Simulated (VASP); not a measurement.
# MgSi (C2/m) in VASP: relaxation of cell and atoms with PBEsol

Aim: the relaxation of cell and atoms of MgSi with PBEsol.

Program: VASP 6.6.1. These are calculated values, not measurements. Logs are shortened: lines on timing, memory, paths and dates and some standing lists are left out, and cuts for length are marked.

### 1 The cell of the first run

The structure is monoclinic, space group C2/m (No. 12). Conventional cell: a = 10.661 Å, b = 2.966 Å, c = 4.776 Å, α = 90.00°, β = 110.25°, γ = 90.00°. Si (site symmetry m) has 4 Si at 2.58 to 2.97 Å and 7 Mg at 2.82 to 2.99 Å within 3.4 Å. Mg (site symmetry m) has 7 Si at 2.82 to 2.99 Å and 6 Mg at 2.97 to 3.32 Å within 3.7 Å.

### 2 Relaxation of cell and atoms, PBEsol, target pressure 30 GPa, at which the enthalpy is minimised

File INCAR:

```
ALGO = Normal
EDIFF = 1E-7
EDIFFG = -0.005
ENCUT = 600
GGA = PS
GGA_COMPAT = False
IBRION = 2
ISIF = 3
ISMEAR = -1
LASPH = True
LCHARG = False
LREAL = False
LWAVE = False
NELM = 120
NELMIN = 4
NSW = 80
PREC = Accurate
PSTRESS = 300.0
SIGMA = 0.05
```

File KPOINTS:

```
k-points
0
Gamma
  9 9 6
```

File POSCAR:

```
MgSi
1.0
    5.3304010000     -1.4828100000      0.0000000000
    5.3304010000      1.4828100000      0.0000000000
   -1.6527050000      0.0000000000      4.4806280000
Si Mg
2 2
Direct
    0.3475170000      0.3475170000      0.1583690000
    0.6524830000      0.6524830000      0.8416310000
    0.1057930000      0.1057930000      0.3140480000
    0.8942070000      0.8942070000      0.6859520000
```

Potentials or basis: VASP PAW PBE potentials, release 64 (Si, Mg).

On the command line:

```sh
$ cat potpaw_PBE.64/Si/POTCAR potpaw_PBE.64/Mg/POTCAR > POTCAR
$ mpirun -np 1 vasp_std > vasp.out
```

OUTCAR:

```text
EDIFF = 1E-7
   EDIFFG = -0.005
   ENCUT = 600
   GGA = PS
   IBRION = 2
   ISIF = 3
   ISMEAR = -1
   LASPH = True
   LREAL = False
   NELM = 120
   NELMIN = 4
   NSW = 80
   PREC = Accurate
   PSTRESS = 300.0

 ion  position               nearest neighbor table
   1  0.348  0.348  0.158-   2 2.58   2 2.58   4 2.82   4 2.82   4 2.88   4 2.88   3 2.92   3 2.99
                             3 2.99
   2  0.652  0.652  0.842-   1 2.58   1 2.58   3 2.82   3 2.82   3 2.88   3 2.88   4 2.92   4 2.99
                             4 2.99
   3  0.106  0.106  0.314-   2 2.82   2 2.82   2 2.88   2 2.88   1 2.92   1 2.99   1 2.99   4 3.07
                             4 3.32   4 3.32   4 3.32
   4  0.894  0.894  0.686-   1 2.82   1 2.82   1 2.88   1 2.88   2 2.92   2 2.99   2 2.99   3 3.07
                             3 3.32   3 3.32   3 3.32

  LATTYP: Found a base centered monoclinic cell.
 ALAT       =    10.6608020000
 B/A-ratio  =     0.2781798217
 C/A-ratio  =     0.4479696525
 COS(beta)  =    -0.3460643557

  Lattice vectors:

 A1 = (   5.3304010000,  -1.4828100000,   0.0000000000)
 A2 = (   5.3304010000,   1.4828100000,   0.0000000000)
 A3 = (  -1.6527050000,   0.0000000000,   4.4806280000)

Analysis of symmetry for initial positions (statically):
=====================================================================
 Subroutine PRICEL returns:
 Original cell was already a primitive cell.

 Routine SETGRP: Setting up the symmetry group for a
 base centered monoclinic supercell.

 Subroutine GETGRP returns: Found  4 space group operations
 (whereof  4 operations were pure point group operations)
 out of a pool of  4 trial point group operations.

The static configuration has the point symmetry C_2h.

Analysis of symmetry for dynamics (positions and initial velocities):
=====================================================================
 Subroutine PRICEL returns:
 Original cell was already a primitive cell.

 Routine SETGRP: Setting up the symmetry group for a
 base centered monoclinic supercell.

 Subroutine GETGRP returns: Found  4 space group operations
 (whereof  4 operations were pure point group operations)
 out of a pool of  4 trial point group operations.

The dynamic configuration has the point symmetry C_2h.

 Subroutine INISYM returns: Found  4 space group operations
 (whereof  4 operations are pure point group operations),
 and found     1 'primitive' translations

----------------------------------------------------------------------------------------

                                     Primitive cell

[... 76 lines left out ...]
   k-points           NKPTS =    140   k-points in BZ     NKDIM =    140   number of bands    NBANDS=     10
   number of dos      NEDOS =    301   number of ions     NIONS =      4
   total plane-waves  NPLWV =  92160
   dimension x,y,z NGX =    48 NGY =   48 NGZ =   40
   dimension x,y,z NGXF=    96 NGYF=   96 NGZF=   80
   ions per type =               2   2
   NGX,Y,Z   is equivalent  to a cutoff of  14.42, 14.42, 13.92 a.u.
   NGXF,Y,Z  is equivalent  to a cutoff of  28.85, 28.85, 27.85 a.u.
 SYSTEM =  unknown system
   PREC   = accura    normal or accurate (medium, high low for compatibility)
   ISTART =      0    job   : 0-new  1-cont  2-samecut
   ICHARG =      2    charge: 1-file 2-atom 10-const
   ISPIN  =      1    spin polarized calculation?
   LNONCOLLINEAR =      F non collinear calculations
   LSORBIT =      F    spin-orbit coupling
   LASPH  =      T    aspherical Exc in radial PAW
   ENCUT  =  600.0 eV  44.10 Ry    6.64 a.u.  11.05 11.05  9.54*2*pi/ulx,y,z
   NELM   =    120;   NELMIN=  4; NELMDL= -5     # of ELM steps
   EDIFF  = 0.1E-06   stopping-criterion for ELM
   LREAL  =      F    real-space projection
   EDIFFG = -.5E-02   stopping-criterion for IOM
   NSW    =     80    number of steps for IOM
   IBRION =      2    ionic relax: 0-MD 1-quasi-New 2-CG
   NFREE  =      1    steps in history (QN), initial steepest desc. (CG)
   ISIF   =      3    stress and relaxation
   ISYM   =      2    0-nonsym 1-usesym 2-fastsym
   POTIM  = 0.5000    time-step for ionic-motion
   TEBEG  =    0.0;   TEEND  =   0.0 temperature during run
   PSTRESS=  300.0 pullay stress
   NELECT =      12.0000    total number of electrons
   NUPDOWN=      -1.0000    fix difference up-down
   EMIN   =  10.00;   EMAX   =-10.00  energy-range for DOS
   EFERMI =   0.00;   METHOD = LEGACY
   ISMEAR =    -1;   SIGMA  =   0.05  broadening in eV -4-tet -1-fermi 0-gaus
   EFERMI_NEDOS =   21; number of points for ismear=-14 and -15
   IALGO  =     38    algorithm
   IMIX   =      4    mixing-type and parameters
     AMIX     =   0.40;   BMIX     =  1.00
     AMIX_MAG =   1.60;   BMIX_MAG =  1.00
  volume/ion in A,a.u.               =      17.71       119.50
  Fermi-wavevector in a.u.,A,eV,Ry     =   0.905866  1.711838 11.164841  0.820593
  Thomas-Fermi vector in A             =   2.029485
   LORBIT       =      0    0 simple, 1 ext, 2 COOP (PROOUT), +10 PAW based schemes
   GGA     = PS    functional components
   LHFCALC =     F    Hartree Fock is set to
   AEXX    =    0.0000 exact exchange contribution
   IVDW    =     0    specifies the selected vdW correction
   LEPSILON=     F    determine dielectric tensor
   LRPA    =     F    only Hartree local field effects (RPA)
 conjugate gradient relaxation of ions
 non-spin polarized calculation
  energy-cutoff  :      600.00
  volume of cell :       70.83
 maximum number of plane-waves:      2385
 NGX is ok and might be reduce to    48
   NGX = 23   NGY = 23   NGZ = 19

--------------------------------------- Ionic step        1  -------------------------------------------

 number of electron      12.0000000 magnetization

 Free energy of the ion-electron system (eV)
  ---------------------------------------------------
  ext. energy  EPLUGINS =         0.00000000
  ---------------------------------------------------
  free energy    TOTEN  =       -14.85011423 eV

  energy without entropy =      -14.83761409  energy(sigma->0) =      -14.84386416

 E-fermi :   5.7678     XC(G=0):  -9.8558

 val. band max:        5.7653973956   @ k =  -0.4444   0.4444   0.3333
 cond. band min:       5.7729518975   @ k =  -0.3333   0.3333   0.1667
 fundamental gap:      0.0075545019
 Fermi energy:         5.7677983217
[... 748 lines left out ...]
  energy  without entropy=      -13.8166176126  energy(sigma->0) =      -13.82074369

  enthalpy is  TOTEN    =        -3.5711632005 eV   P V=       10.2537065636

[... ionic steps 4 to 20 ...]

--------------------------------------- Ionic step       21  -------------------------------------------

 number of electron      12.0000000 magnetization

------------------------ aborting loop because EDIFF is reached ----------------------------------------
[... 75 lines left out ...]
--------------------------------------- Ionic step       23  -------------------------------------------

 number of electron      12.0000000 magnetization

 Free energy of the ion-electron system (eV)
  ---------------------------------------------------
  ext. energy  EPLUGINS =         0.00000000
  ---------------------------------------------------
  free energy    TOTEN  =       -13.66856762 eV

  energy without entropy =      -13.66040677  energy(sigma->0) =      -13.66448719

 E-fermi :   8.3835     XC(G=0): -10.9493

 val. band max:        8.3631511438   @ k =  -0.1111   0.3333   0.1667
 cond. band min:       8.3986517150   @ k =  -0.4444   0.4444   0.3333
 fundamental gap:      0.0355005711
 Fermi energy:         8.3834752896
[... 347 lines left out ...]
  energy  without entropy=      -13.6604067687  energy(sigma->0) =      -13.66448719

  enthalpy is  TOTEN    =        -3.6419597871 eV   P V=       10.0266078284

 reached required accuracy - stopping structural energy minimisation
```

OSZICAR:

```text
N       E                     dE             d eps       ncg     rms          rms(c)
DAV:   1     0.188122822238E+02    0.18812E+02   -0.48954E+03  2800   0.107E+03
[... 181 lines left out ...]
DAV:   5    -0.136745889282E+02    0.69186E-07   -0.60452E-08  1616   0.154E-03
  22 F= -.36419539E+01 E0= -.36378753E+01  d E =-.915272E-04
       N       E                     dE             d eps       ncg     rms          rms(c)
DAV:   1    -0.136685697729E+02    0.60192E-02   -0.30751E-04  3070   0.113E-01    0.990E-03
DAV:   2    -0.136685681469E+02    0.16261E-05   -0.11572E-05  3174   0.264E-02    0.626E-03
DAV:   3    -0.136685675492E+02    0.59762E-06   -0.22535E-06  3274   0.861E-03    0.950E-04
DAV:   4    -0.136685676155E+02   -0.66259E-07   -0.11912E-07  1768   0.268E-03
  23 F= -.36419598E+01 E0= -.36378794E+01  d E =-.584487E-05
```

Run time: 64 min. Hardware: 1 thread of Oxide Virtual Turin-like, shared host; peak memory 0.38 GiB.

Results:

```yaml
Free_energy: -13.6686 eV
Relaxed_volume: 13.39 Å³/atom
Relaxed_cell: a = 4.937 Å, b = 4.937 Å, c = 4.410 Å, α = 110.20°, β = 110.20°, γ = 32.28°
Space_group_after_relaxing_to_0.1_Å: C2/m (No. 12)
Energy_change_on_relaxing_the_run_minimises_the_enthalpy: +295.4 meV/atom
Ionic_steps: 23
Pressure_after_relaxing: 30.1 GPa
Band_gap_on_the_k_mesh: zero (bands 6 and 7 overlap by 5.24 eV)
```

Forces in eV/Å, atoms in the order of the input:
```
Si   0.000  0.000 -0.001
Si   0.000  0.000  0.001
Mg   0.002  0.000 -0.001
Mg  -0.002  0.000  0.001
```

Step by step:
| step | energy change (eV) | largest force (eV/Å) | pressure (GPa) | volume (Å³) |
| --- | --- | --- | --- | --- |
| 1 | 0.0000 | 0.1722 | -0.99 | 70.83 |
| 2 | 6.0867 | 3.1481 | 106.75 | 41.19 |
| 3 | 1.0252 | 0.7919 | 27.49 | 54.76 |
| 4 | 1.1353 | 0.8556 | 29.47 | 54.14 |
| 5 | 1.1920 | 0.8880 | 30.48 | 53.84 |
| 6 | 1.2072 | 0.2027 | 30.71 | 53.50 |
| 7 | 1.2178 | 0.2571 | 30.82 | 53.43 |
| 8 | 1.1256 | 0.1592 | 29.28 | 53.89 |
| 9 | 1.1146 | 0.1488 | 29.09 | 53.94 |
| 10 | 1.1802 | 0.1062 | 30.26 | 53.57 |
| 11 | 1.1892 | 0.1177 | 30.41 | 53.53 |
| 12 | 1.1773 | 0.0384 | 30.08 | 53.58 |
| 13 | 1.1748 | 0.0453 | 30.00 | 53.59 |
| 14 | 1.1716 | 0.0340 | 29.93 | 53.60 |
| 15 | 1.1695 | 0.0276 | 29.87 | 53.61 |
| 16 | 1.1875 | 0.0219 | 30.18 | 53.52 |
| 17 | 1.1884 | 0.0219 | 30.20 | 53.51 |
| 18 | 1.1851 | 0.0182 | 30.13 | 53.53 |
| 19 | 1.1752 | 0.0148 | 29.94 | 53.58 |
| 20 | 1.1779 | 0.0108 | 29.99 | 53.57 |
| 21 | 1.1770 | 0.0081 | 29.98 | 53.57 |
| 22 | 1.1755 | 0.0047 | 29.95 | 53.58 |
| 23 | 1.1815 | 0.0022 | 30.05 | 53.55 |

Final structure:
```xyz
4
Lattice="4.7416 -1.3721 -0.0662 4.7416 1.3721 -0.0662 -1.5276 0.0000 4.1366" Properties=species:S:1:pos:R:3 pbc="T T T"
Si    3.0966    0.0000    0.6553
Si    4.8590    0.0000    3.3488
Mg    0.5624    0.0000    1.2742
Mg    7.3932    0.0000    2.7299
```

Caveat: the cell is relaxed towards a set pressure, so the run minimises the enthalpy, not the energy; the volume moved by over 15 % at a fixed basis, so the end points are rough; the PAW data sets were made with another functional, which shifts forces and pressure a little.

The gap in the log of VASP goes by the Fermi energy; the results here count the filled bands.